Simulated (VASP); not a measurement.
# SrO: single point with LDA

The system is SrO.

```xyz
2
Lattice="0.0000 2.5375 2.5070 2.5375 0.0000 2.5070 2.5375 2.5375 0.0000" Properties=species:S:1:pos:R:3 pbc="T T T"
Sr    0.0000    0.0000    0.0000
O     2.5375    2.5375    2.5070
```

```
Program                : VASP 6.6.1
Task                   : single point
Functional             : LDA
Potentials or basis    : VASP PAW LDA potentials, release 64 (Sr_sv, O)
Cutoff                 : 600 eV
k mesh                 : 6 × 6 × 6
Occupations            : gaussian, width 0.01 eV
Spin                   : no spin polarisation
Dipole correction      : no
Further INCAR settings : ALGO = Normal; EDIFF = 1e-06; NBANDS = 15
```

- Pressure: 1.4 GPa
- Band gap on the k mesh: 2.99 eV (least direct gap 3.07 eV)

Stress tensor (GPa, compression positive):
```
0.69 0.00 0.00
0.00 0.69 0.00
0.00 0.00 2.81
```

Levels at points of the mesh, in eV from the valence-band top:
```
           k point  band 6  band 7  band 8  band 9  band 10  band 11
(0.00, 0.00, 0.00)   -0.05   -0.05    0.00    4.13     6.14     6.14
(0.50, 0.00, 0.00)   -2.38   -1.30   -1.30    6.63     8.64     9.05
(0.50, 0.50, 0.00)   -0.30   -0.10   -0.10    2.99     8.13    10.49
(0.50, 0.00, 0.50)   -0.39   -0.11   -0.04    3.03     8.12    10.50
```

Wall time 10 s on 1 thread of Intel Xeon 8481C, with other jobs on the host, peak memory 0.15 GiB.

A k mesh can miss the band edges.
